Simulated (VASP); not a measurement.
# V2SiN2 (P-6m2) in VASP: relaxation of cell and atoms with PBE

Aim: the relaxation of cell and atoms of V2SiN2 with PBE.

All numbers are computed with VASP 6.6.1; they aren't measurements. Logs are shortened: lines on timing, memory, paths and dates and some standing lists are left out, and cuts for length are marked.

## 1. The cell of the first run

It takes space group P-6m2 (No. 187, hexagonal). Conventional cell: a = 4.100 Å, b = 4.100 Å, c = 3.851 Å, α = 90.00°, β = 90.00°, γ = 120.00°. Within 2.6 Å of V (site symmetry -6m2) lie 5 N at 1.93 to 2.37 Å. V (site symmetry -6m2) has 5 N at 1.93 to 2.37 Å and 3 Si at 2.37 Å within 2.6 Å. Si (site symmetry -6m2) has 9 V at 2.37 to 3.05 Å and 9 N at 2.37 to 3.05 Å within 3.1 Å. N (site symmetry -6m2) has 5 V at 1.93 to 2.37 Å and 3 Si at 2.37 Å within 2.6 Å. Within 2.6 Å of N (site symmetry -6m2) lie 5 V at 1.93 to 2.37 Å.

## 2. Relaxation of cell and atoms, PBE

Contents of INCAR:

```
  PREC = Accurate
  ENCUT = 600
  EDIFF = 1E-6
  ISMEAR = 0
  SIGMA = 0.1
  LREAL = False
  LASPH = True
  NELM = 80
  ALGO = Normal
  ISIF = 3
  LWAVE = False
  LCHARG = False
  GGA = PE
  IBRION = 2
  NSW = 100
  EDIFFG = -0.01
```

Contents of KPOINTS:

```
regular mesh
0
Gamma
  12 12 10
```

Contents of POSCAR:

```
V2SiN2
1.0
    4.1004629595      0.0000000000      0.0000000000
   -2.0502314798      3.5511050902      0.0000000000
    0.0000000000      0.0000000000      3.8508857201
V Si N
2 1 2
Direct
    0.3333333333      0.6666666667      0.0000000000
    0.6666666667      0.3333333333      0.5000000000
    0.0000000000      0.0000000000      0.5000000000
    0.3333333333      0.6666666667      0.5000000000
    0.6666666667      0.3333333333      0.0000000000
```

Potentials or basis: VASP PAW PBE potentials, release 64 (V_sv, Si, N).

The run is started by

```
$ cat potpaw_PBE.64/V_sv/POTCAR potpaw_PBE.64/Si/POTCAR potpaw_PBE.64/N/POTCAR > POTCAR
$ mpirun -np 1 vasp_std > vasp.out
```

OUTCAR:

```text
PREC = Accurate
   ENCUT = 600
   EDIFF = 1E-6
   ISMEAR = 0
   LREAL = False
   LASPH = True
   NELM = 80
   ISIF = 3
   GGA = PE
   IBRION = 2
   NSW = 100
   EDIFFG = -0.01

 ion  position               nearest neighbor table
   1  0.333  0.667  0.000-   4 1.93   4 1.93
   2  0.667  0.333  0.500-   5 1.93   5 1.93   3 2.37   3 2.37   3 2.37
   3  0.000  0.000  0.500-   2 2.37   4 2.37   2 2.37   4 2.37   2 2.37   4 2.37
   4  0.333  0.667  0.500-   1 1.93   1 1.93   3 2.37   3 2.37   3 2.37
   5  0.667  0.333  0.000-   2 1.93   2 1.93

  LATTYP: Found a hexagonal cell.
 ALAT       =     4.1004629595
 C/A-ratio  =     0.9391343753

  Lattice vectors:

 A1 = (   4.1004629595,   0.0000000000,   0.0000000000)
 A2 = (  -2.0502314798,   3.5511050902,   0.0000000000)
 A3 = (   0.0000000000,   0.0000000000,   3.8508857201)

Analysis of symmetry for initial positions (statically):
=====================================================================
 Subroutine PRICEL returns:
 Original cell was already a primitive cell.

 Routine SETGRP: Setting up the symmetry group for a
 hexagonal supercell.

 Subroutine GETGRP returns: Found 12 space group operations
 (whereof 12 operations were pure point group operations)
 out of a pool of 24 trial point group operations.

The static configuration has the point symmetry D_3h.

Analysis of symmetry for dynamics (positions and initial velocities):
=====================================================================
 Subroutine PRICEL returns:
 Original cell was already a primitive cell.

 Routine SETGRP: Setting up the symmetry group for a
 hexagonal supercell.

 Subroutine GETGRP returns: Found 12 space group operations
 (whereof 12 operations were pure point group operations)
 out of a pool of 24 trial point group operations.

The dynamic configuration has the point symmetry D_3h.

 Subroutine INISYM returns: Found 12 space group operations
 (whereof 12 operations are pure point group operations),
 and found     1 'primitive' translations

----------------------------------------------------------------------------------------

                                     Primitive cell

  volume of cell :      56.0734

  direct lattice vectors                    reciprocal lattice vectors
     4.100462959  0.000000000  0.000000000     0.243874901  0.140801240  0.000000000
    -2.050231480  3.551105090  0.000000000     0.000000000  0.281602480  0.000000000
     0.000000000  0.000000000  3.850885720     0.000000000  0.000000000  0.259680518

  length of vectors
     4.100462959  4.100462960  3.850885720     0.281602480  0.281602480  0.259680518

  position of ions in fractional coordinates (direct lattice)
     0.333333333  0.666666667  0.000000000
     0.666666667  0.333333333  0.500000000
     0.000000000  0.000000000  0.500000000
     0.333333333  0.666666667  0.500000000
     0.666666667  0.333333333  0.000000000

  ion indices of the primitive-cell ions
   primitive index   ion index
                 1           1
                 2           2
                 3           3
                 4           4
                 5           5

----------------------------------------------------------------------------------------

 KPOINTS: regular mesh

Automatic generation of k-mesh.
 Grid dimensions read from file:
 generate k-points for:   12   12   10

 Generating k-lattice:

  Cartesian coordinates                     Fractional coordinates (reciprocal lattice)
[... 61 lines left out ...]
   LREAL  =      F    real-space projection
   EDIFFG = -.1E-01   stopping-criterion for IOM
   NSW    =    100    number of steps for IOM
   IBRION =      2    ionic relax: 0-MD 1-quasi-New 2-CG
   NFREE  =      1    steps in history (QN), initial steepest desc. (CG)
   ISIF   =      3    stress and relaxation
   ISYM   =      2    0-nonsym 1-usesym 2-fastsym
   POTIM  = 0.5000    time-step for ionic-motion
   TEBEG  =    0.0;   TEEND  =   0.0 temperature during run
   PSTRESS=    0.0 pullay stress
   NELECT =      40.0000    total number of electrons
   NUPDOWN=      -1.0000    fix difference up-down
   EMIN   =  10.00;   EMAX   =-10.00  energy-range for DOS
   EFERMI =   0.00;   METHOD = LEGACY
   ISMEAR =     0;   SIGMA  =   0.10  broadening in eV -4-tet -1-fermi 0-gaus
   EFERMI_NEDOS =   21; number of points for ismear=-14 and -15
   IALGO  =     38    algorithm
   IMIX   =      4    mixing-type and parameters
     AMIX     =   0.40;   BMIX     =  1.00
     AMIX_MAG =   1.60;   BMIX_MAG =  1.00
  volume/ion in A,a.u.               =      11.21        75.68
  Fermi-wavevector in a.u.,A,eV,Ry     =   1.462769  2.764233 29.112301  2.139694
  Thomas-Fermi vector in A             =   2.578943
   LORBIT       =      0    0 simple, 1 ext, 2 COOP (PROOUT), +10 PAW based schemes
   GGA     = PE    functional components
   LHFCALC =     F    Hartree Fock is set to
   AEXX    =    0.0000 exact exchange contribution
   IVDW    =     0    specifies the selected vdW correction
   LEPSILON=     F    determine dielectric tensor
   LRPA    =     F    only Hartree local field effects (RPA)
 conjugate gradient relaxation of ions
 non-spin polarized calculation
 Gauss-broadening in eV      SIGMA  =   0.10
  energy-cutoff  :      600.00
  volume of cell :       56.07
 maximum number of plane-waves:      1890
 NGX is ok and might be reduce to    36
   NGX = 17   NGY = 17   NGZ = 15

--------------------------------------- Ionic step        1  -------------------------------------------

 number of electron      40.0000005 magnetization

 Free energy of the ion-electron system (eV)
  ---------------------------------------------------
  ext. energy  EPLUGINS =         0.00000000
  ---------------------------------------------------
  free energy    TOTEN  =       -39.64570851 eV

  energy without entropy =      -39.62623408  energy(sigma->0) =      -39.63597130

------------------------ aborting loop because EDIFF is reached ----------------------------------------

  FORCE on cell =-STRESS in cart. coord.  units (eV):
  Direction    XX          YY          ZZ          XY          YZ          ZX
  --------------------------------------------------------------------------------------
  -------------------------------------------------------------------------------------
  Total        0.3889135      0.3889135     -0.1985486     -0.0000000      0.0000000      0.0000000
  in kB       11.1123676     11.1123676     -5.6730976     -0.0000000      0.0000000      0.0000000
  external PRESSURE =       5.5172125 kB  Pullay stress =       0.0000000 kB

 VOLUME and BASIS-vectors are now :
 -----------------------------------------------------------------------------
  energy-cutoff  :      600.00
  volume of cell :       56.07
      direct lattice vectors                 reciprocal lattice vectors
     4.100462959  0.000000000  0.000000000     0.243874901  0.140801240  0.000000000
    -2.050231480  3.551105090  0.000000000     0.000000000  0.281602480  0.000000000
     0.000000000  0.000000000  3.850885720     0.000000000  0.000000000  0.259680518

 POSITION                                       TOTAL-FORCE (eV/Angst)
 -----------------------------------------------------------------------------------
     -0.00000      2.36740      0.00000        -0.000000      0.000000      0.000000
      2.05023      1.18370      1.92544        -0.000000     -0.000000      0.000000
      0.00000      0.00000      1.92544         0.000000     -0.000000      0.000000
     -0.00000      2.36740      1.92544         0.000000     -0.000000      0.000000
      2.05023      1.18370      0.00000        -0.000000      0.000000      0.000000
 -----------------------------------------------------------------------------------
    total drift:                               -0.000001      0.000000     -0.000000

  FREE ENERGIE OF THE ION-ELECTRON SYSTEM (eV)
  ---------------------------------------------------
  free  energy   TOTEN  =       -39.6457085109 eV

  energy  without entropy=      -39.6262340849  energy(sigma->0) =      -39.63597130

--------------------------------------- Ionic step        2  -------------------------------------------

 number of electron      40.0000001 magnetization

 Free energy of the ion-electron system (eV)
  ---------------------------------------------------
  ext. energy  EPLUGINS =         0.00000000
  ---------------------------------------------------
  free energy    TOTEN  =       -39.64732305 eV

  energy without entropy =      -39.62753493  energy(sigma->0) =      -39.63742899

 E-fermi :   9.1571     XC(G=0): -12.1367

 val. band max:        9.1560438204   @ k =   0.4167   0.1667   0.3000
 cond. band min:       9.1581387842   @ k =   0.2500   0.2500   0.0000
 fundamental gap:      0.0020949638
 Fermi energy:         9.1571071250

 k-point     1 :       0.0000    0.0000    0.0000
  band No.  band energies     occupation
      1     -56.0474      2.00000
      2     -55.2413      2.00000
      3     -29.9391      2.00000
      4     -29.8757      2.00000
      5     -29.8757      2.00000
      6     -29.4368      2.00000
[... 637 lines left out ...]
     23       9.8482      0.00000
     24      10.0274      0.00000

 [... further k-points ...]
[... 5 lines left out ...]
  --------------------------------------------------------------------------------------
  -------------------------------------------------------------------------------------
  Total        0.0011710      0.0011710     -0.0183526     -0.0000000     -0.0000000      0.0000000
  in kB        0.0332741      0.0332741     -0.5214704     -0.0000000     -0.0000000      0.0000000
  external PRESSURE =      -0.1516408 kB  Pullay stress =       0.0000000 kB

 VOLUME and BASIS-vectors are now :
 -----------------------------------------------------------------------------
  energy-cutoff  :      600.00
  volume of cell :       56.39
      direct lattice vectors                 reciprocal lattice vectors
     4.115849718 -0.000000000  0.000000000     0.242963196  0.140274866 -0.000000000
    -2.057924859  3.564430414 -0.000000000     0.000000000  0.280549733 -0.000000000
     0.000000000  0.000000000  3.843508571     0.000000000  0.000000000  0.260178944

 POSITION                                       TOTAL-FORCE (eV/Angst)
 -----------------------------------------------------------------------------------
     -0.00000      2.37629     -0.00000        -0.000000      0.000000      0.000000
      2.05792      1.18814      1.92175        -0.000000      0.000000     -0.000000
     -2.05792      3.56443      1.92175         0.000000     -0.000000      0.000000
     -0.00000      2.37629      1.92175         0.000000     -0.000000      0.000000
      2.05792      1.18814     -0.00000         0.000000     -0.000000     -0.000000
 -----------------------------------------------------------------------------------
    total drift:                               -0.000001      0.000000     -0.000000

  FREE ENERGIE OF THE ION-ELECTRON SYSTEM (eV)
  ---------------------------------------------------
  free  energy   TOTEN  =       -39.6473230538 eV

  energy  without entropy=      -39.6275349274  energy(sigma->0) =      -39.63742899

 reached required accuracy - stopping structural energy minimisation
```

Wall time 5.5 min (1 thread of Intel Xeon Platinum 8259CL at 2.50GHz (Skylake/Cascade Lake), shared host); peak memory 0.32 GiB.

What came out:

| Item | Value |
| --- | --- |
| Free energy | -39.6473 eV |
| Relaxed volume | 11.28 Å³/atom |
| Relaxed cell | a = 4.116 Å, b = 4.116 Å, c = 3.844 Å, α = 90.00°, β = 90.00°, γ = 120.00° |
| Space group after relaxing (to 0.05 Å) | P-6m2 (No. 187) |
| Energy gained by relaxing | 0.3 meV/atom |
| Ionic steps | 2 |
| Pressure after relaxing | 0.0 GPa |
| Band gap on the k mesh | zero (band 20 reaches 9.71 eV, above the bottom of band 21 at 8.51 eV) |

Step by step:
| step | energy change (eV) | largest force (eV/Å) | pressure (GPa) | volume (Å³) |
| --- | --- | --- | --- | --- |
| 1 | 0.0000 | 0.0000 | 0.55 | 56.07 |
| 2 | -0.0016 | 0.0000 | -0.02 | 56.39 |

Final structure:
```cif
data_structure
_symmetry_space_group_name_H-M 'P 1'
_symmetry_Int_Tables_number 1
_cell_length_a 4.1158
_cell_length_b 4.1158
_cell_length_c 3.8435
_cell_angle_alpha 90.000
_cell_angle_beta 90.000
_cell_angle_gamma 120.000
_cell_volume 56.39
loop_
_atom_site_label
_atom_site_type_symbol
_atom_site_fract_x
_atom_site_fract_y
_atom_site_fract_z
_atom_site_occupancy
V1 V 0.33333 0.66667 0.00000 1
V2 V 0.66667 0.33333 0.50000 1
Si1 Si 0.00000 0.00000 0.50000 1
N1 N 0.33333 0.66667 0.50000 1
N2 N 0.66667 0.33333 0.00000 1
```

Caveat: the run has no spin polarisation. With open d or f shells a metallic result of PBE can be an artefact of self-interaction; +U or a hybrid may open a gap.
